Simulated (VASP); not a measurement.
Input of a VASP 6.6.1 run:

File INCAR:

```
PREC = Accurate ; ENCUT = 650
EDIFF = 1E-6 ; ISMEAR = -1
SIGMA = 0.01 ; LREAL = Auto
LASPH = T ; NELM = 120
ALGO = Normal ; ISIF = 2
LWAVE = F ; LCHARG = F
GGA = PE ; NELECT = 546.0
NBANDS = 320 ; GGA_COMPAT = F
ISYM = -1
```

File KPOINTS:

```
explicit points
1
Reciprocal
  0.25000000   0.25000000   0.25000000 1
```

Contents of POSCAR:

```
Li17Nb16O48
1.0
    5.1899002700      2.9963903200      9.3444465000
   -5.1899002700      2.9963903200      9.3444465000
    0.0000000000     -5.9927806400      9.3444465000
Li Nb O
17 16 48
Direct
    0.3608293000      0.3609348100      0.3594667600
    0.1104867500      0.1089841200      0.1087817600
    0.3607013800      0.3576213200      0.8602673200
    0.1097933300      0.1111874500      0.6087894600
    0.3609313500      0.8601135700      0.3576673500
    0.1092360400      0.6092573000      0.1112394200
    0.3606966200      0.8598247100      0.8597571400
    0.1094596200      0.6086788800      0.6089225700
    0.8643346700      0.3636493900      0.3639031000
    0.5930573200      0.0927593200      0.0928370600
    0.8613508500      0.3596779400      0.8602895900
    0.6098354600      0.1086112600      0.6096522800
    0.8602577300      0.8603828300      0.3609013200
    0.6092361600      0.6097414300      0.1090460300
    0.8583052000      0.8601495300      0.8601651200
    0.6118722800      0.6087298100      0.6092644900
    0.6685433800      0.1676707900      0.1674933300
    0.4975303400      0.5021864100      0.5018895100
    0.2509028500      0.2494432300      0.2494267500
    0.4993431500      0.5007597000      0.9999280300
    0.2488670800      0.2508501300      0.7481818500
    0.5004678200      0.9988128500      0.5006948600
    0.2488455500      0.7481900300      0.2509265700
    0.4973872600      0.9966990300      0.9966960600
    0.2505079700      0.7498181700      0.7498962400
    0.9998849700      0.4992884900      0.4993397700
    0.7570960300      0.2565240900      0.2564165400
    1.0028164800      0.5018198500      0.9969392900
    0.7500395200      0.2493274000      0.7504133900
    1.0025498600      0.9968365700      0.5022450400
    0.7500048100      0.7503515800      0.2494214800
    1.0014299500      0.9998504200      0.9987456000
    0.7515393900      0.7482304900      0.7481756500
    0.1424801700      0.3208438400      0.4443486700
    0.3223130300      0.4451260700      0.1407270400
    0.4583761400      0.1392260200      0.3117268400
    0.1985083600      0.0705366300      0.3916908200
    0.3890971400      0.1922914500      0.0710783100
    0.0736986500      0.3905340100      0.1948198400
    0.1389686900      0.3224582800      0.9453325900
    0.3210546600      0.4450586200      0.6414472000
    0.4443406100      0.1396578400      0.8187549300
    0.1922078300      0.0727625900      0.8919619800
    0.3884002700      0.1962545400      0.5703206100
    0.0700926700      0.3917214600      0.6952664700
    0.1420804000      0.8203688700      0.4451324200
    0.3193985900      0.9437262300      0.1396885600
    0.4459239100      0.6383414800      0.3225138600
    0.1958924500      0.5694497700      0.3916991400
    0.3926043300      0.6915767500      0.0727723900
    0.0710173300      0.8878245400      0.1962415800
    0.1400047400      0.8207972300      0.9460490900
    0.3214718400      0.9459945700      0.6394121700
    0.4466328100      0.6393836200      0.8208613500
    0.1958032300      0.5713117900      0.8904415600
    0.3911010300      0.6951504200      0.5713555400
    0.0719796400      0.8904103400      0.6952166000
    0.6427588100      0.3202297600      0.4506570300
    0.8208187100      0.4506611800      0.1420954500
    0.9512407700      0.1420498100      0.3203225400
    0.6949710800      0.0783949700      0.3843930800
    0.8849560400      0.1944043500      0.0783362700
    0.5789247700      0.3844388800      0.1943620700
    0.6398650300      0.3118610100      0.9576475100
    0.8214429400      0.4443506600      0.6419013900
    0.9457756400      0.1406679200      0.8217174500
    0.6928565700      0.0710036000      0.8885844800
    0.8911711700      0.1947926000      0.5731680500
    0.5711931200      0.3915799000      0.6979308000
    0.6412853400      0.8217643000      0.4451170900
    0.8125236800      0.9576373200      0.1392333900
    0.9449372400      0.6417897600      0.3209008000
    0.6954474800      0.5731074000      0.3904831300
    0.8922308300      0.6979503600      0.0705215200
    0.5716477600      0.8885660700      0.1922786800
    0.6402791500      0.8187198500      0.9437671800
    0.8231268900      0.9452818600      0.6384352100
    0.9457064400      0.6414297000      0.8204517300
    0.6968293300      0.5704281600      0.8878024700
    0.8923338500      0.6952962400      0.5694246900
    0.5734180900      0.8919828500      0.6915485900
```

Potentials or basis: VASP PAW PBE potentials, release 64 (Li_sv, Nb_sv, O).

Run with:

```sh
$ cat potpaw_PBE.64/Li_sv/POTCAR potpaw_PBE.64/Nb_sv/POTCAR potpaw_PBE.64/O/POTCAR > POTCAR
$ mpirun -np 1 vasp_std > vasp.out
```

Question: What does it give for the largest force?

Answer: 0.185 eV/Å.

Forces on the atoms (eV/Å):
```
Li   0.001 -0.001  0.003
Li   0.002  0.004 -0.003
Li   0.004 -0.001 -0.001
Li  -0.001  0.001  0.001
Li   0.002  0.004 -0.002
Li   0.002 -0.001  0.001
Li  -0.001 -0.001  0.002
Li   0.000  0.001 -0.008
Li  -0.002  0.001 -0.006
Li   0.001  0.001  0.017
Li   0.002  0.001  0.002
Li   0.002 -0.003 -0.002
Li  -0.001  0.000 -0.001
Li  -0.003  0.001 -0.001
Li  -0.003  0.000 -0.001
Li   0.001  0.002 -0.002
Li  -0.001 -0.004  0.000
Nb   0.006 -0.003  0.171
Nb   0.011  0.018  0.174
Nb   0.015  0.000  0.170
Nb  -0.008 -0.007  0.167
Nb  -0.004  0.013  0.175
Nb   0.010  0.000  0.163
Nb  -0.004 -0.004  0.160
Nb   0.000  0.001  0.185
Nb   0.001  0.001  0.163
Nb   0.000 -0.008  0.162
Nb  -0.006  0.005  0.172
Nb   0.007 -0.013  0.174
Nb  -0.003  0.004  0.171
Nb  -0.018 -0.001  0.174
Nb  -0.008 -0.012  0.171
Nb  -0.007  0.006  0.165
O   -0.001  0.016 -0.051
O    0.014 -0.008 -0.063
O   -0.021 -0.019 -0.056
O   -0.015 -0.013 -0.063
O    0.000 -0.011 -0.056
O   -0.007  0.007 -0.062
O    0.005  0.019 -0.054
O    0.020 -0.009 -0.057
O   -0.010 -0.009 -0.055
O   -0.007 -0.005 -0.056
O    0.014 -0.011 -0.052
O    0.000  0.016 -0.056
O   -0.002  0.022 -0.056
O    0.014 -0.006 -0.055
O   -0.021 -0.005 -0.056
O   -0.015 -0.007 -0.056
O    0.008 -0.006 -0.055
O    0.001  0.017 -0.051
O   -0.003  0.026 -0.058
O    0.023 -0.007 -0.058
O   -0.020 -0.017 -0.057
O   -0.011 -0.007 -0.061
O    0.009 -0.008 -0.061
O    0.001  0.013 -0.061
O   -0.007  0.026 -0.054
O    0.025 -0.008 -0.054
O   -0.019 -0.015 -0.054
O   -0.012 -0.014 -0.055
O    0.019 -0.002 -0.055
O   -0.005  0.018 -0.055
O   -0.007  0.022 -0.052
O    0.016 -0.007 -0.053
O   -0.016 -0.010 -0.062
O   -0.010  0.004 -0.054
O    0.010  0.000 -0.063
O   -0.005  0.021 -0.061
O    0.004  0.017 -0.064
O    0.022 -0.007 -0.055
O   -0.015 -0.007 -0.051
O   -0.005 -0.009 -0.060
O    0.022 -0.009 -0.061
O    0.010  0.005 -0.057
O   -0.002  0.015 -0.055
O    0.015 -0.013 -0.056
O   -0.016 -0.013 -0.058
O   -0.015 -0.008 -0.054
O    0.016 -0.009 -0.056
O    0.001  0.011 -0.055
```

Caveat: the cell carries a net charge on a neutralising background, which shifts energy and pressure.

Time and hardware: the PBE single point behind this (81 atoms in its input) needed 18 min on one MPI rank of AMD EPYC 9R45 (Zen 5). The host was shared, so the time is rough.
